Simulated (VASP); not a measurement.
SiC3, 4 atoms in the cell. Symmetry: P-4m2, No. 115, tetragonal system. Conventional cell: a = 2.796 Å, b = 2.796 Å, c = 4.090 Å, α = 90.00°, β = 90.00°, γ = 90.00°. C (site symmetry 2mm) has 2 C at 1.65 Å and 2 Si at 1.82 Å within 2.2 Å. Within 2.2 Å of C (site symmetry -4m2) lie 4 C at 1.65 Å. Si (site symmetry -4m2) has 4 C at 1.82 Å within 2.4 Å. 

```yaml
Program: VASP 6.6.1
Task: single point
Functional: PBE
Potentials_or_basis: VASP PAW PBE potentials, release 64 (C, Si)
Cutoff: 600 eV
k_mesh: 4 × 4 × 4
Occupations: gaussian, width 0.01 eV
Spin: no spin polarisation
Dipole_correction: no
Further_INCAR_settings: ALGO = Normal; EDIFF = 1e-06; NBANDS = 16
```

Potentials or basis: VASP PAW PBE potentials, release 64 (C, Si).

The run is started by

```sh
$ cat potpaw_PBE.64/C/POTCAR potpaw_PBE.64/Si/POTCAR > POTCAR
$ mpirun -np 1 vasp_std > vasp.out
```

Hardware: 1 thread of Intel Xeon 6975P-C, with other jobs on the host.

Q: Estimate the wall time of this run.

A: Wall time 8 s on 1 thread of Intel Xeon 6975P-C, with other jobs on the host, peak memory 0.15 GiB. Counts: scf iterations 13, k points 18.
